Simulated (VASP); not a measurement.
A run of VASP 6.6.1:

File INCAR:

```
SYSTEM = Co
PREC = Accurate
ENCUT = 600
EDIFF = 1E-6
ISMEAR = 1
SIGMA = 0.3
LREAL = .False.
LASPH = .True.
NELM = 120
ALGO = Normal
ISIF = 2
LWAVE = .False.
LCHARG = .False.
NBANDS = 16
GGA_COMPAT = .False.
```

File KPOINTS:

```
regular mesh
0
Gamma
  15 15 8
  0 0 0
```

Contents of POSCAR:

```
Co
1.0
    2.3995686430      0.0000000000      0.0000000000
   -1.1997843215      2.0780874030      0.0000000000
    0.0000000000      0.0000000000      3.8656883379
Co
2
Direct
    0.3333333333      0.6666666667      0.2500000000
    0.6666666667      0.3333333333      0.7500000000
```

Potentials or basis: VASP PAW LDA potentials, release 64 (Co).

Command:

```bash
$ cat potpaw_LDA.64/Co/POTCAR > POTCAR
$ mpirun -np 1 vasp_std > vasp.out
```

Hardware: 1 thread of Intel Xeon 8481C (shared host).

Q: Estimate the wall time of this run.

A: It took 22 s on 1 thread of Intel Xeon 8481C (shared host), peak memory 0.16 GiB. Counts: scf iterations 12, k points 135.
